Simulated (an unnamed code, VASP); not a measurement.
**Te2Pb3Se in VASP and in the unnamed code**

```
Te Pb Se
1.0
    -2.28599    9.64904    2.32155
     2.28599   -9.64904    2.32155
     2.28599    9.64904   -2.32155
Te Pb Se
2 3 1
Direct
  0.31443 0.98265 0.33178
  0.65087 0.98265 0.66822
  0.16872 0.00746 0.16126
  0.84620 0.00746 0.83874
  0.55490 0.05490 0.50000
  0.97201 0.97201 0.00000
```

Change from the starting cell: the structure that the rattled cell fell into.

Alike in both runs: task single point; functional PBE; k mesh 6 × 6 × 6; occupations gaussian, width 0.1 eV; no spin polarisation.

|  | VASP | unnamed code |
| --- | --- | --- |
| version | VASP 6.6.1 | unnamed code |
| potentials or method | VASP PAW PBE potentials, release 64 (Te, Pb_d, Se) | scalar-relativistic, plane waves, PAW |
| plane-wave cutoff (eV) | 520 | 420 |
| valence electrons in the cell | 60 | 90 |

```csv
,VASP,unnamed code,unnamed code less VASP
gap on the k mesh at the Fermi level (eV),0.76,0.75,-0.004
least direct gap on the mesh (eV),0.76,0.75,-0.004
pressure (GPa),0.0,0.0,+0.03
"traceless stress, the component that is largest in VASP (GPa)",0.14,0.14,+0.003
rms of the force components (eV/Å),0.013,0.012,-0.0011
```

Atom by atom the forces differ by 0.002 eV/Å (rms over components). The functional is the same, so the differences come from potentials, cutoffs and numerics. VASP's potentials hold 60 valence electrons a cell and the unnamed code's 90, so a difference there can come from the potentials and not from the codes.

Neither program's run includes spin-orbit coupling.

Time and hardware:

|  | VASP | unnamed code |
| --- | --- | --- |
| wall time | not given | 5.2 s |
| run on | 1 core | 4 threads |
| processor | Intel Xeon Platinum 8488C (Sapphire Rapids) | Intel Xeon 6975P-C (Granite Rapids) |
| launch command | `mpirun -np 1 vasp_std > vasp.out` | `dft run input.yaml --threads 4 --pin off --max-ram 8192MiB --backend cpu --events-out ev --progress --plain --runs-dir out` |

Each time is that of a single run on a shared host, so it is rough. A time includes anything else that the run computed. The unnamed code was a development build.
